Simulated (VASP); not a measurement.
# Tl (Pm-3m) in VASP: further runs

The runs below take Tl through single point, with PBE.

All numbers are computed with VASP 6.6.1; they aren't measurements. Logs are shortened: lines on timing, memory, paths and dates and some standing lists are left out, and cuts for length are marked.

## (1) The cell of the first run

Symmetry: Pm-3m, No. 221, cubic system. Conventional cell: a = 2.581 Å, b = 2.581 Å, c = 2.581 Å, α = 90.00°, β = 90.00°, γ = 90.00°. Tl (site symmetry m-3m) has 6 Tl at 2.58 Å within 3.4 Å.

This isn't the form of Tl at room conditions, which is hcp.

## (2) Single point, PBE

INCAR

```
PREC = Accurate
ENCUT = 500
EDIFF = 1E-6
ISMEAR = 0
SIGMA = 0.005
LREAL = F
LASPH = T
NELM = 120
ALGO = Normal
ISIF = 2
LWAVE = F
LCHARG = T
GGA = PE
LELF = T
LVHAR = T
NBANDS = 12
GGA_COMPAT = F
```

KPOINTS

```
Automatic mesh
0
Gamma
  12 12 12
```

POSCAR

```
Tl
1.0
    2.5807992472      0.0000000000      0.0000000000
    0.0000000000      2.5807992472      0.0000000000
    0.0000000000      0.0000000000      2.5807992472
Tl
1
Direct
    0.0000000000      0.0000000000      0.0000000000
```

Potentials or basis: VASP PAW PBE potentials, release 64 (Tl_d).

On the command line:

```console
cat potpaw_PBE.64/Tl_d/POTCAR > POTCAR
mpirun -np 1 vasp_std > vasp.out
```

OUTCAR:

```text
PREC = Accurate
   ENCUT = 500
   EDIFF = 1E-6
   ISMEAR = 0
   LREAL = F
   LASPH = T
   NELM = 120
   ISIF = 2
   GGA = PE

 ion  position               nearest neighbor table
   1  0.000  0.000  0.000-

  LATTYP: Found a simple cubic cell.
 ALAT       =     2.5807992472

  Lattice vectors:

 A1 = (   2.5807992472,   0.0000000000,   0.0000000000)
 A2 = (   0.0000000000,   2.5807992472,   0.0000000000)
 A3 = (   0.0000000000,   0.0000000000,   2.5807992472)

Analysis of symmetry for initial positions (statically):
=====================================================================
 Subroutine PRICEL returns:
 Original cell was already a primitive cell.

 Routine SETGRP: Setting up the symmetry group for a
 simple cubic supercell.

 Subroutine GETGRP returns: Found 48 space group operations
 (whereof 48 operations were pure point group operations)
 out of a pool of 48 trial point group operations.

The static configuration has the point symmetry O_h .

Analysis of symmetry for dynamics (positions and initial velocities):
=====================================================================
 Subroutine PRICEL returns:
 Original cell was already a primitive cell.

 Routine SETGRP: Setting up the symmetry group for a
 simple cubic supercell.

 Subroutine GETGRP returns: Found 48 space group operations
 (whereof 48 operations were pure point group operations)
 out of a pool of 48 trial point group operations.

The dynamic configuration has the point symmetry O_h .

 Subroutine INISYM returns: Found 48 space group operations
 (whereof 48 operations are pure point group operations),
 and found     1 'primitive' translations

----------------------------------------------------------------------------------------

                                     Primitive cell

  volume of cell :      17.1895

  direct lattice vectors                    reciprocal lattice vectors
     2.580799247  0.000000000  0.000000000     0.387476864  0.000000000  0.000000000
     0.000000000  2.580799247  0.000000000     0.000000000  0.387476864  0.000000000
     0.000000000  0.000000000  2.580799247     0.000000000  0.000000000  0.387476864

  length of vectors
     2.580799247  2.580799247  2.580799247     0.387476864  0.387476864  0.387476864

  position of ions in fractional coordinates (direct lattice)
     0.000000000  0.000000000  0.000000000

  ion indices of the primitive-cell ions
   primitive index   ion index
                 1           1

----------------------------------------------------------------------------------------

 KPOINTS: Automatic mesh

Automatic generation of k-mesh.
 Grid dimensions read from file:
 generate k-points for:   12   12   12

 Generating k-lattice:

  Cartesian coordinates                     Fractional coordinates (reciprocal lattice)
     0.032289739  0.000000000  0.000000000     0.083333333  0.000000000  0.000000000
     0.000000000  0.032289739  0.000000000     0.000000000  0.083333333  0.000000000
     0.000000000  0.000000000  0.032289739     0.000000000  0.000000000  0.083333333

  Length of vectors
     0.032289739  0.032289739  0.032289739

  Shift w.r.t. Gamma in fractional coordinates (k-lattice)
     0.000000000  0.000000000  0.000000000

 Subroutine IBZKPT returns following result:
 ===========================================

 Found     84 irreducible k-points:

 Following reciprocal coordinates:
            Coordinates               Weight
  0.000000  0.000000  0.000000      1.000000
  0.083333  0.000000  0.000000      6.000000
  0.166667  0.000000  0.000000      6.000000
  0.250000  0.000000  0.000000      6.000000
  0.333333  0.000000  0.000000      6.000000
  0.416667  0.000000  0.000000      6.000000
[... 16 lines left out ...]
  0.333333  0.333333  0.000000     12.000000
  0.416667  0.333333  0.000000     24.000000
 [... further k-points ...]
   k-points           NKPTS =     84   k-points in BZ     NKDIM =     84   number of bands    NBANDS=     12
   number of dos      NEDOS =    301   number of ions     NIONS =      1
   total plane-waves  NPLWV =   8000
   dimension x,y,z NGX =    20 NGY =   20 NGZ =   20
   dimension x,y,z NGXF=    40 NGYF=   40 NGZF=   40
   ions per type =               1
   NGX,Y,Z   is equivalent  to a cutoff of  12.88, 12.88, 12.88 a.u.
   NGXF,Y,Z  is equivalent  to a cutoff of  25.77, 25.77, 25.77 a.u.
 SYSTEM =  unknown system
   PREC   = accura    normal or accurate (medium, high low for compatibility)
   ISTART =      0    job   : 0-new  1-cont  2-samecut
   ICHARG =      2    charge: 1-file 2-atom 10-const
   ISPIN  =      1    spin polarized calculation?
   LNONCOLLINEAR =      F non collinear calculations
   LSORBIT =      F    spin-orbit coupling
   LASPH  =      T    aspherical Exc in radial PAW
   ENCUT  =  500.0 eV  36.75 Ry    6.06 a.u.   4.71  4.71  4.71*2*pi/ulx,y,z
   NELM   =    120;   NELMIN=  2; NELMDL= -5     # of ELM steps
   EDIFF  = 0.1E-05   stopping-criterion for ELM
   LREAL  =      F    real-space projection
   EDIFFG = 0.1E-04   stopping-criterion for IOM
   NSW    =      0    number of steps for IOM
   IBRION =     -1    ionic relax: 0-MD 1-quasi-New 2-CG
   NFREE  =      0    steps in history (QN), initial steepest desc. (CG)
   ISIF   =      2    stress and relaxation
   ISYM   =      2    0-nonsym 1-usesym 2-fastsym
   POTIM  = 0.5000    time-step for ionic-motion
   TEBEG  =    0.0;   TEEND  =   0.0 temperature during run
   PSTRESS=    0.0 pullay stress
   NELECT =      13.0000    total number of electrons
   NUPDOWN=      -1.0000    fix difference up-down
   EMIN   =  10.00;   EMAX   =-10.00  energy-range for DOS
   EFERMI =   0.00;   METHOD = LEGACY
   ISMEAR =     0;   SIGMA  =   0.01  broadening in eV -4-tet -1-fermi 0-gaus
   EFERMI_NEDOS =   21; number of points for ismear=-14 and -15
   IALGO  =     38    algorithm
   IMIX   =      4    mixing-type and parameters
     AMIX     =   0.40;   BMIX     =  1.00
     AMIX_MAG =   1.60;   BMIX_MAG =  1.00
  volume/ion in A,a.u.               =      17.19       116.00
  Fermi-wavevector in a.u.,A,eV,Ry     =   1.491541  2.818603 30.268788  2.224693
  Thomas-Fermi vector in A             =   2.604183
   LORBIT       =      0    0 simple, 1 ext, 2 COOP (PROOUT), +10 PAW based schemes
   GGA     = PE    functional components
   LHFCALC =     F    Hartree Fock is set to
   AEXX    =    0.0000 exact exchange contribution
   IVDW    =     0    specifies the selected vdW correction
   LEPSILON=     F    determine dielectric tensor
   LRPA    =     F    only Hartree local field effects (RPA)
 non-spin polarized calculation
 Gauss-broadening in eV      SIGMA  =   0.01
  energy-cutoff  :      500.00
  volume of cell :       17.19
 maximum number of plane-waves:       461
 NGX is ok and might be reduce to    20

 number of electron      12.9999995 magnetization

 Free energy of the ion-electron system (eV)
  ---------------------------------------------------
  ext. energy  EPLUGINS =         0.00000000
  ---------------------------------------------------
  free energy    TOTEN  =         0.50151694 eV

  energy without entropy =        0.50152586  energy(sigma->0) =        0.50152140

 E-fermi :  13.9584     XC(G=0): -12.9125

 val. band max:       13.9569069332   @ k =   0.5000   0.5000   0.1667
 cond. band min:      13.9803434074   @ k =   0.5000   0.3333   0.3333
 fundamental gap:      0.0234364742
 Fermi energy:        13.9584299348

 k-point     1 :       0.0000    0.0000    0.0000
  band No.  band energies     occupation
      1      -1.6383      2.00000
      2      -1.6383      2.00000
      3      -1.1859      2.00000
      4       2.2981      2.00000
      5       2.2981      2.00000
      6       2.2981      2.00000
      7      23.3173      0.00000
      8      23.3173      0.00000
      9      23.3173      0.00000
     10      29.1543      0.00000
     11      30.9403      0.00000
     12      30.9403      0.00000

 k-point     2 :       0.0833    0.0000    0.0000
  band No.  band energies     occupation
      1      -1.6170      2.00000
      2      -1.5213      2.00000
      3      -0.9688      2.00000
      4       2.2045      2.00000
      5       2.2045      2.00000
      6       2.3059      2.00000
      7      21.7765      0.00000
      8      23.6058      0.00000
      9      23.6058      0.00000
     10      29.7400      0.00000
     11      30.4190      0.00000
     12      32.0888      0.00000

 k-point     3 :       0.1667    0.0000    0.0000
  band No.  band energies     occupation
      1      -1.5585      2.00000
      2      -1.3159      2.00000
      3      -0.1949      2.00000
      4       1.9560      2.00000
      5       1.9560      2.00000
      6       2.3271      2.00000
      7      18.9657      0.00000
      8      24.4214      0.00000
      9      24.4214      0.00000
     10      29.2668      0.00000
     11      29.8909      0.00000
     12      35.2382      0.00000
[... 286 lines left out ...]
 k-point    23 :       0.3333    0.3333    0.0000
  band No.  band energies     occupation
      1      -0.8977      2.00000
      2      -0.3612      2.00000
      3       1.4399      2.00000
      4       1.4918      2.00000
      5       1.5656      2.00000
      6       5.6715      2.00000
      7      14.8463      0.00000
      8      17.2890      0.00000
      9      24.6184      0.00000
     10      29.8098      0.00000
     11      31.2079      0.00000
     12      32.3476      0.00000

 k-point    24 :       0.4167    0.3333    0.0000
  band No.  band energies     occupation
      1      -0.8143      2.00000
      2      -0.6493      2.00000
      3       1.2597      2.00000
      4       1.5012      2.00000
      5       2.0613      2.00000
      6       7.5192      2.00000
      7      12.7031      2.00000
      8      17.8595      0.00000
      9      22.7535      0.00000
     10      29.5413      0.00000
     11      31.9974      0.00000
     12      32.6502      0.00000

 [... further k-points ...]
[... 5 lines left out ...]
  --------------------------------------------------------------------------------------
  -------------------------------------------------------------------------------------
  Total       10.9181008     10.9181008     10.9181008     -0.0000000     -0.0000000      0.0000000
  in kB     1017.6419697   1017.6419697   1017.6419697     -0.0000000     -0.0000000      0.0000000
  external PRESSURE =    1017.6419697 kB  Pullay stress =       0.0000000 kB

 VOLUME and BASIS-vectors are now :
 -----------------------------------------------------------------------------
  energy-cutoff  :      500.00
  volume of cell :       17.19
      direct lattice vectors                 reciprocal lattice vectors
     2.580799247  0.000000000  0.000000000     0.387476864  0.000000000  0.000000000
     0.000000000  2.580799247  0.000000000     0.000000000  0.387476864  0.000000000
     0.000000000  0.000000000  2.580799247     0.000000000  0.000000000  0.387476864

 POSITION                                       TOTAL-FORCE (eV/Angst)
 -----------------------------------------------------------------------------------
      0.00000      0.00000      0.00000         0.000000      0.000000      0.000000
 -----------------------------------------------------------------------------------
    total drift:                                0.000000      0.000000      0.000000

  FREE ENERGIE OF THE ION-ELECTRON SYSTEM (eV)
  ---------------------------------------------------
  free  energy   TOTEN  =         0.5015169352 eV

  energy  without entropy=        0.5015258640  energy(sigma->0) =        0.50152140
```

Run time: 11 s. Hardware: 1 thread of Intel Xeon 8481C, shared host; peak memory 0.14 GiB.

What came out:

| Property | Result |
| --- | --- |
| Free energy | 0.5015 eV |
| Pressure | 101.8 GPa |
| Band gap on the k mesh | zero (an odd number of electrons rules out a gap without spin polarisation) |

Caveat: the cell stands under pressure; spin-orbit coupling is left out, which moves the levels of the heavy elements.

## (3) Single point, PBE

This run uses another cell than the first one, of 24.07 Å³/atom.

INCAR

```
PREC = Accurate ; ENCUT = 500
EDIFF = 1E-6 ; ISMEAR = -1
SIGMA = 0.08 ; LREAL = False
LASPH = True ; NELM = 120
ALGO = Normal ; ISIF = 2
LWAVE = False ; LCHARG = False
GGA = PE ; NBANDS = 12
GGA_COMPAT = False
```

KPOINTS

```
regular mesh
0
Gamma
  12 12 12
```

POSCAR

```
Tl
1.0
    2.8871115796      0.0000000000      0.0000000000
    0.0000000000      2.8871115796      0.0000000000
    0.0000000000      0.0000000000      2.8871115796
Tl
1
Direct
    0.0000000000      0.0000000000      0.0000000000
```

Potentials or basis: VASP PAW PBE potentials, release 64 (Tl_d).

On the command line:

```console
cat potpaw_PBE.64/Tl_d/POTCAR > POTCAR
mpirun -np 1 vasp_std > vasp.out
```

OUTCAR:

```text
PREC = Accurate
   ENCUT = 500
   EDIFF = 1E-6
   ISMEAR = -1
   LREAL = False
   LASPH = True
   NELM = 120
   ISIF = 2
   GGA = PE

 ion  position               nearest neighbor table
   1  0.000  0.000  0.000-

  LATTYP: Found a simple cubic cell.
 ALAT       =     2.8871115796

  Lattice vectors:

 A1 = (   2.8871115796,   0.0000000000,   0.0000000000)
 A2 = (   0.0000000000,   2.8871115796,   0.0000000000)
 A3 = (   0.0000000000,   0.0000000000,   2.8871115796)

Analysis of symmetry for initial positions (statically):
=====================================================================
 Subroutine PRICEL returns:
 Original cell was already a primitive cell.

 Routine SETGRP: Setting up the symmetry group for a
 simple cubic supercell.

 Subroutine GETGRP returns: Found 48 space group operations
 (whereof 48 operations were pure point group operations)
 out of a pool of 48 trial point group operations.

The static configuration has the point symmetry O_h .

Analysis of symmetry for dynamics (positions and initial velocities):
[... 158 lines left out ...]

 val. band max:        8.6003497189   @ k =   0.3333   0.1667   0.0833
 cond. band min:       8.7552375673   @ k =   0.5000   0.4167   0.2500
 fundamental gap:      0.1548878483
 Fermi energy:         8.6026668515

 k-point     1 :       0.0000    0.0000    0.0000
  band No.  band energies     occupation
      1      -4.6078      2.00000
      2      -4.6078      2.00000
      3      -3.0466      2.00000
      4      -2.6363      2.00000
      5      -2.6363      2.00000
      6      -2.6363      2.00000
      7      16.7152      0.00000
      8      16.7152      0.00000
      9      16.7152      0.00000
     10      20.7792      0.00000
     11      22.3212      0.00000
     12      22.3212      0.00000
[... 331 lines left out ...]
 k-point    24 :       0.4167    0.3333    0.0000
  band No.  band energies     occupation
      1      -4.1317      2.00000
      2      -3.9584      2.00000
      3      -3.1264      2.00000
      4      -3.0115      2.00000
      5      -2.6393      2.00000
      6       2.9964      2.00000
      7       7.7385      1.99996
      8      11.1044      0.00000
      9      16.1688      0.00000
     10      23.0571      0.00000
     11      23.4362      0.00000
     12      24.9390      0.00000

 [... further k-points ...]
[... 5 lines left out ...]
  --------------------------------------------------------------------------------------
  -------------------------------------------------------------------------------------
  Total        3.0222453      3.0222453      3.0222453     -0.0000000     -0.0000000     -0.0000000
  in kB      201.2100119    201.2100119    201.2100119     -0.0000000     -0.0000000     -0.0000000
  external PRESSURE =     201.2100119 kB  Pullay stress =       0.0000000 kB

 VOLUME and BASIS-vectors are now :
 -----------------------------------------------------------------------------
  energy-cutoff  :      500.00
  volume of cell :       24.07
      direct lattice vectors                 reciprocal lattice vectors
     2.887111580  0.000000000  0.000000000     0.346366939  0.000000000  0.000000000
     0.000000000  2.887111580  0.000000000     0.000000000  0.346366939  0.000000000
     0.000000000  0.000000000  2.887111580     0.000000000  0.000000000  0.346366939

 POSITION                                       TOTAL-FORCE (eV/Angst)
 -----------------------------------------------------------------------------------
      0.00000      0.00000      0.00000         0.000000      0.000000      0.000000
 -----------------------------------------------------------------------------------
    total drift:                                0.000000     -0.000000      0.000000

  FREE ENERGIE OF THE ION-ELECTRON SYSTEM (eV)
  ---------------------------------------------------
  free  energy   TOTEN  =        -1.6501181277 eV

  energy  without entropy=       -1.6426748031  energy(sigma->0) =       -1.64639647
```

stdout:

```text
POSCAR found type information on POSCAR Tl
 POSCAR found :  1 types and       1 ions
 scaLAPACK will be used
 LDA part: xc-table for (Slater+PW92), standard interpolation
 POSCAR, INCAR and KPOINTS ok, starting setup
 FFT: planning ... GRIDC
 FFT: planning ... GRID_SOFT
 FFT: planning ... GRID
 WAVECAR not read
 entering main loop
```

It took 8.5 s on 1 thread of Intel Xeon 8481C, shared host; peak memory 0.15 GiB.

What came out:

| Item | Value |
| --- | --- |
| Free energy | -1.6501 eV |
| Pressure | 20.1 GPa |
| Band gap on the k mesh | zero (an odd number of electrons rules out a gap without spin polarisation) |

Caveat: the cell stands under pressure; spin-orbit coupling is left out, which moves the levels of the heavy elements.

The gap in the log of VASP goes by the Fermi energy; the results here count the filled bands.